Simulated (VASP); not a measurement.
The system is Rh.

```
Rh
1.0
     0.00000    7.65927    7.65927
     7.65927    0.00000    7.65927
     7.65927    7.65927    0.00000
Rh
64
Direct
  0.00000 0.00000 0.00000
  0.00000 0.00000 0.25000
  0.00000 0.00000 0.50000
  0.00000 0.00000 0.75000
  0.00000 0.25000 0.00000
  0.00000 0.25000 0.25000
  0.00000 0.25000 0.50000
  0.00000 0.25000 0.75000
  0.00000 0.50000 0.00000
  0.00000 0.50000 0.25000
  0.00000 0.50000 0.50000
  0.00000 0.50000 0.75000
  0.00000 0.75000 0.00000
  0.00000 0.75000 0.25000
  0.00000 0.75000 0.50000
  0.00000 0.75000 0.75000
  0.25000 0.00000 0.00000
  0.25000 0.00000 0.25000
  0.25000 0.00000 0.50000
  0.25000 0.00000 0.75000
  0.25000 0.25000 0.00000
  0.25000 0.25000 0.25000
  0.25000 0.25000 0.50000
  0.25000 0.25000 0.75000
  0.25000 0.50000 0.00000
  0.25000 0.50000 0.25000
  0.25000 0.50000 0.50000
  0.25000 0.50000 0.75000
  0.25000 0.75000 0.00000
  0.25000 0.75000 0.25000
  0.25000 0.75000 0.50000
  0.25000 0.75000 0.75000
  0.50000 0.00000 0.00000
  0.50000 0.00000 0.25000
  0.50000 0.00000 0.50000
  0.50000 0.00000 0.75000
  0.50000 0.25000 0.00000
  0.50000 0.25000 0.25000
  0.50000 0.25000 0.50000
  0.50000 0.25000 0.75000
  0.50000 0.50000 0.00000
  0.50000 0.50000 0.25000
  0.50000 0.50000 0.50000
  0.50000 0.50000 0.75000
  0.50000 0.75000 0.00000
  0.50000 0.75000 0.25000
  0.50000 0.75000 0.50000
  0.50000 0.75000 0.75000
  0.75000 0.00000 0.00000
  0.75000 0.00000 0.25000
  0.75000 0.00000 0.50000
  0.75000 0.00000 0.75000
  0.75000 0.25000 0.00000
  0.75000 0.25000 0.25000
  0.75000 0.25000 0.50000
  0.75000 0.25000 0.75000
  0.75000 0.50000 0.00000
  0.75000 0.50000 0.25000
  0.75000 0.50000 0.50000
  0.75000 0.50000 0.75000
  0.75000 0.75000 0.00000
  0.75000 0.75000 0.25000
  0.75000 0.75000 0.50000
  0.75000 0.75000 0.75000
```

Base run:

| Quantity | Value |
| --- | --- |
| Program | VASP 6.6.1 |
| Functional | PBE |
| Potentials or basis | VASP PAW PBE potentials, release 64 (Rh_pv) |
| Cutoff | 520 eV |
| k mesh | 3 × 3 × 3 |
| Occupations | methfessel-paxton, width 0.1 eV |
| Spin | no spin polarisation |

Its results: band gap on the k mesh zero (bands 480 and 481 overlap by 0.14 eV); pressure -0.2 GPa.

The run is repeated on the same cell with these changes: k mesh from 3 × 3 × 3 to 2 × 2 × 2. What comes out?

Band gap on the k mesh zero (bands 480 and 481 overlap by 0.18 eV); pressure 0.8 GPa.

Cost: of two timed runs behind this (PBE single point; inputs of 64 atoms), the shorter took 1.8 min of wall time and the longer 2.1 min, on one NVIDIA H100 GPU, with one MPI rank of Intel Xeon 8481C. Launch command: `mpirun -np 1 vasp_std > vasp.out`. The hosts were shared with other jobs, which can slow a run.
